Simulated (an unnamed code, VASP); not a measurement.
## Two plane-wave programs on Si24H11NF4

```
Si H F N
1.0
     7.66719    0.00000    0.00000
     0.00000    7.66719    0.00000
     0.00000    0.00000   27.50548
Si H F N
24 11 4 1
Direct
  0.50000 0.25000 0.32108
  0.50000 0.75000 0.32108
  0.00000 0.25000 0.32108
  0.00000 0.75000 0.32108
  0.50000 0.50000 0.37035
  0.50000 0.00000 0.37035
  0.00000 0.50000 0.37035
  0.00000 0.00000 0.37035
  0.75000 0.50000 0.41963
  0.75000 0.00000 0.41963
  0.25000 0.50000 0.41963
  0.25000 0.00000 0.41963
  0.75003 0.75017 0.46749
  0.75000 0.24998 0.46626
  0.25004 0.75032 0.47128
  0.25003 0.24989 0.47021
  0.99312 0.75038 0.51961
  0.99309 0.24810 0.51748
  0.50695 0.75040 0.51961
  0.50695 0.24809 0.51750
  0.90873 0.00174 0.56272
  0.90895 0.49656 0.56122
  0.59134 0.00170 0.56274
  0.59101 0.49660 0.56124
  0.35098 0.25002 0.28713
  0.35125 0.75001 0.28704
  0.84999 0.25012 0.28751
  0.85011 0.75004 0.28746
  0.64980 0.25012 0.28743
  0.64993 0.75004 0.28747
  0.14879 0.25003 0.28706
  0.14879 0.75002 0.28705
  0.85691 0.70188 0.65463
  0.75098 0.88606 0.66290
  0.64234 0.70324 0.65505
  0.99633 0.02125 0.61644
  0.98561 0.48525 0.61661
  0.50366 0.02144 0.61644
  0.51422 0.48505 0.61660
  0.74977 0.77136 0.64410
```

Alike in both runs: task single point; functional PBE; dispersion D3(BJ); k mesh 2 × 2 × 1; occupations gaussian, width 0.05 eV; no spin polarisation.

```csv
,VASP,unnamed code
version,VASP 6.6.1,unnamed code
potentials or method,"VASP PAW PBE potentials, release 64 (Si, H, F, N)","scalar-relativistic, plane waves, PAW"
plane-wave cutoff (eV),520,420
valence electrons in the cell,140,140
```

VASP gave:

- gap on the k mesh at the Fermi level (eV): 1.02
- least direct gap on the mesh (eV): 1.19
- rms of the force components (eV/Å): 0.105

Which values does the unnamed code return?

gap on the k mesh at the Fermi level (eV): 1.02; least direct gap on the mesh (eV): 1.19; rms of the force components (eV/Å): 0.092.

How long it took:

- unnamed code: 24 s of wall time on 4 threads of an Arm Neoverse V1, started by `dft run input.yaml --threads 4 --pin off --max-ram 10240MiB --backend cpu --events-out ev --progress --plain --runs-dir out`.

Each time is that of a single run on a host shared with other jobs, which can slow it. A run may also have computed things that aren't shown. The unnamed code was a development build.
